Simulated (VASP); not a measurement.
# NaHO (P2_1/m) in VASP: single point with PBE

Aim: the single point of NaHO with PBE.

All numbers are computed with VASP 6.6.1; they aren't measurements. Logs are shortened: lines on timing, memory, paths and dates and some standing lists are left out, and cuts for length are marked.

**1. The cell of the first run**

It takes space group P2_1/m (No. 11, monoclinic). Conventional cell: a = 3.450 Å, b = 3.444 Å, c = 5.898 Å, α = 90.00°, β = 103.55°, γ = 90.00°. Within 1.6 Å of O (site symmetry m) lie 1 H at 1.15 Å. Na (site symmetry m) has 3 H at 2.28 to 2.54 Å and 6 O at 2.34 to 3.09 Å and 2 Na at 2.66 Å within 3.1 Å. Within 1.6 Å of H (site symmetry m) lie 1 O at 1.15 Å.

**2. Single point, PBE, collinear spin, ferromagnetic start**

INCAR

```
ALGO = Normal
EDIFF = 1E-7
ENCUT = 520
GGA = PE
ISIF = 2
ISMEAR = -1
ISPIN = 2
LASPH = True
LCHARG = False
LORBIT = 11
LREAL = False
LWAVE = False
MAGMOM = 0.1667 0.1667 0.1667 0.1667 0.1667 0.1667
NBANDS = 27
NELECT = 29.0
NELM = 150
PREC = Accurate
SIGMA = 0.0653
```

KPOINTS

```
Automatic mesh
0
Gamma
  6 5 3
  0.5 0 0.5
```

POSCAR

```
NaHO
1.0
    3.4495952600      0.0000000000      0.0000000000
    0.0000000000      3.4435680100      0.0000000000
   -2.0677983000      0.0000000000      5.7341133300
O Na H
2 2 2
Direct
    0.1640000000      0.2500000000      0.2270000000
    0.8360000000      0.7500000000      0.7730000000
    0.3200000000      0.2500000000      0.8290000000
    0.6800000000      0.7500000000      0.1710000000
    0.0540000000      0.2500000000      0.3860000000
    0.9460000000      0.7500000000      0.6140000000
```

Potentials or basis: VASP PAW PBE potentials, release 64 (O, Na_pv, H).

Started as:

```
cat potpaw_PBE.64/O/POTCAR potpaw_PBE.64/Na_pv/POTCAR potpaw_PBE.64/H/POTCAR > POTCAR
mpirun -np 1 vasp_std > vasp.out
```

OUTCAR:

```text
EDIFF = 1E-7
   ENCUT = 520
   GGA = PE
   ISIF = 2
   ISMEAR = -1
   ISPIN = 2
   LASPH = True
   LORBIT = 11
   LREAL = False
   NELECT = 29.0
   NELM = 150
   PREC = Accurate

 ion  position               nearest neighbor table
   1  0.164  0.250  0.227-   5 1.15   4 2.34   4 2.34
   2  0.836  0.750  0.773-   6 1.15   3 2.34   3 2.34
   3  0.320  0.250  0.829-   2 2.34   2 2.34   4 2.66   4 2.66
   4  0.680  0.750  0.171-   1 2.34   1 2.34   3 2.66   3 2.66
   5  0.054  0.250  0.386-   1 1.15
   6  0.946  0.750  0.614-   2 1.15

  LATTYP: Found a simple monoclinic cell.
 ALAT       =     3.4495952600
 B/A-ratio  =     0.9982527660
 C/A-ratio  =     1.7098398810
 COS(beta)  =    -0.2342721417

  Lattice vectors:

 A1 = (   3.4495952600,   0.0000000000,   0.0000000000)
 A2 = (   0.0000000000,  -3.4435680100,   0.0000000000)
 A3 = (  -1.3817969600,   0.0000000000,  -5.7341133300)

Analysis of symmetry for initial positions (statically):
=====================================================================
 Subroutine PRICEL returns:
 Original cell was already a primitive cell.

 Routine SETGRP: Setting up the symmetry group for a
 simple monoclinic supercell.

 Subroutine GETGRP returns: Found  4 space group operations
 (whereof  2 operations were pure point group operations)
 out of a pool of  4 trial point group operations.

The static configuration has the point symmetry S_2 .
 The point group associated with its full space group is C_2h.

Analysis of symmetry for dynamics (positions and initial velocities):
=====================================================================
 Subroutine PRICEL returns:
 Original cell was already a primitive cell.

 Routine SETGRP: Setting up the symmetry group for a
 simple monoclinic supercell.

 Subroutine GETGRP returns: Found  4 space group operations
 (whereof  2 operations were pure point group operations)
 out of a pool of  4 trial point group operations.

The dynamic configuration has the point symmetry S_2 .
 The point group associated with its full space group is C_2h.

Analysis of structural, dynamic, and magnetic symmetry:
=====================================================================
 Subroutine PRICEL returns:
 Original cell was already a primitive cell.

 Routine SETGRP: Setting up the symmetry group for a
 simple monoclinic supercell.

 Subroutine GETGRP returns: Found  4 space group operations
 (whereof  2 operations were pure point group operations)
 out of a pool of  4 trial point group operations.
[... 144 lines left out ...]
 maximum number of plane-waves:      1853
 NGX is ok and might be reduce to    28
   NGX = 13   NGY = 13   NGZ = 23

 number of electron      28.9999999 magnetization       0.0494437

 Free energy of the ion-electron system (eV)
  ---------------------------------------------------
  ext. energy  EPLUGINS =         0.00000000
  ---------------------------------------------------
  free energy    TOTEN  =       -22.37121015 eV

  energy without entropy =      -22.34928689  energy(sigma->0) =      -22.36024852

 E-fermi :   3.3329     XC(G=0):  -9.0642

 val. band max:        3.3087638669   @ k =   0.4167   0.0000   0.5000
 cond. band min:       3.3451836158   @ k =  -0.4167   0.2000   0.1667
 fundamental gap:      0.0364197489
 Fermi energy:         3.3329130803

 spin component 1

 k-point     1 :       0.0833    0.0000    0.1667
  band No.  band energies     occupation
      1     -23.1958      1.00000
      2     -23.0599      1.00000
      3     -22.9953      1.00000
      4     -22.9245      1.00000
      5     -22.9238      1.00000
      6     -22.8803      1.00000
[... 685 lines left out ...]
     25      15.3335      0.00000
     26      15.9612      0.00000

 [... further k-points ...]

 spin component 2

 k-point     1 :       0.0833    0.0000    0.1667
  band No.  band energies     occupation
      1     -23.1942      1.00000
      2     -23.0594      1.00000
      3     -22.9937      1.00000
      4     -22.9240      1.00000
      5     -22.9235      1.00000
      6     -22.8799      1.00000
[... 685 lines left out ...]
     25      15.3548      0.00000
     26      15.9770      0.00000

 [... further k-points ...]

 [bands above 26 left out]

------------------------ aborting loop because EDIFF is reached ----------------------------------------

  FORCE on cell =-STRESS in cart. coord.  units (eV):
  Direction    XX          YY          ZZ          XY          YZ          ZX
  --------------------------------------------------------------------------------------
  -------------------------------------------------------------------------------------
  Total       -0.0530018      7.3601190      5.0637453      0.0000000      0.0000000      4.3471684
  in kB       -1.2466897    173.1220311    119.1075688      0.0000000      0.0000000    102.2525071
  external PRESSURE =      96.9943034 kB  Pullay stress =       0.0000000 kB

 VOLUME and BASIS-vectors are now :
 -----------------------------------------------------------------------------
  energy-cutoff  :      520.00
  volume of cell :       68.12
      direct lattice vectors                 reciprocal lattice vectors
     3.449595260  0.000000000  0.000000000     0.289889081  0.000000000  0.104537897
     0.000000000  3.443568010  0.000000000     0.000000000  0.290396472  0.000000000
    -2.067798300  0.000000000  5.734113330     0.000000000  0.000000000  0.174394879

 POSITION                                       TOTAL-FORCE (eV/Angst)
 -----------------------------------------------------------------------------------
      0.09634      0.86089      1.30164        -1.491279      0.000000      1.044759
      1.28545      2.58268      4.43247         1.491279     -0.000000     -1.044759
     -0.61033      0.86089      4.75358         0.114304     -0.000000     -0.608642
      1.99213      2.58268      0.98053        -0.114304     -0.000000      0.608642
     -0.61189      0.86089      2.21337         1.997534     -0.000000     -1.615939
      1.99369      2.58268      3.52075        -1.997534     -0.000000      1.615939
 -----------------------------------------------------------------------------------
    total drift:                               -0.000000     -0.000000      0.000000

  FREE ENERGIE OF THE ION-ELECTRON SYSTEM (eV)
  ---------------------------------------------------
  free  energy   TOTEN  =       -22.3712101460 eV

  energy  without entropy=      -22.3492868938  energy(sigma->0) =      -22.36024852

 total charge

# of ion       s       p       d       tot
------------------------------------------
    1        1.573   3.439   0.000   5.012
    2        1.573   3.439   0.000   5.012
    3        0.089   6.004   0.000   6.092
    4        0.089   6.004   0.000   6.092
    5        0.493   0.058   0.000   0.551
    6        0.493   0.058   0.000   0.551
--------------------------------------------------
tot          4.309  19.002   0.000  23.311

 magnetization (x)

# of ion       s       p       d       tot
------------------------------------------
    1        0.001   0.007   0.000   0.008
    2        0.001   0.007   0.000   0.008
    3        0.000   0.001   0.000   0.001
    4        0.000   0.001   0.000   0.001
    5        0.001   0.001   0.000   0.002
    6        0.001   0.001   0.000   0.002
--------------------------------------------------
tot          0.004   0.017   0.000   0.021
```

OSZICAR:

```text
N       E                     dE             d eps       ncg     rms          rms(c)
DAV:   1     0.289774968641E+03    0.28977E+03   -0.14241E+04  2933   0.121E+03
DAV:   2     0.292242850225E+01   -0.28685E+03   -0.26335E+03  3026   0.365E+02
DAV:   3    -0.263422742006E+02   -0.29265E+02   -0.28771E+02  3438   0.114E+02
[... 14 lines left out ...]
DAV:  18    -0.223712063048E+02   -0.60982E-05   -0.63108E-05  3070   0.290E-02    0.222E-03
DAV:  19    -0.223712087914E+02   -0.24866E-05   -0.28497E-05  3308   0.199E-02    0.147E-03
DAV:  20    -0.223712096890E+02   -0.89764E-06   -0.95661E-06  3144   0.117E-02    0.898E-04
DAV:  21    -0.223712099982E+02   -0.30915E-06   -0.77317E-06  3143   0.101E-02    0.667E-04
DAV:  22    -0.223712101226E+02   -0.12448E-06   -0.66669E-07  3526   0.344E-03    0.310E-04
DAV:  23    -0.223712101460E+02   -0.23372E-07   -0.41559E-07  2647   0.237E-03
   1 F= -.22371210E+02 E0= -.22360249E+02  d E =-.219233E-01  mag=     0.0491
```

It took 2.2 min on 1 thread of Intel Xeon Platinum 8488C (Sapphire Rapids), shared host; peak memory 0.24 GiB.

What came out:

| Property | Result |
| --- | --- |
| Free energy | -22.3712 eV |
| Largest force | 2.569 eV/Å |
| Net moment | 0.05 μB per cell |
| Valence electrons inside the program's atomic spheres | O 5.01; Na 6.09; H 0.55 |

Forces on the atoms (eV/Å):
```
O   -1.491  0.000  1.045
O    1.491  0.000 -1.045
Na   0.114  0.000 -0.609
Na  -0.114  0.000  0.609
H    1.998  0.000 -1.616
H   -1.998  0.000  1.616
```

Caveat: the k points lie up to 0.37 Å⁻¹ apart; the cell carries a net charge on a neutralising background, which shifts energy and pressure; the cell is charged against a uniform background, so pressure and absolute levels hang on convention; forces of over 1 eV/Å act on the atoms, so gaps and moduli don't describe the material at rest.
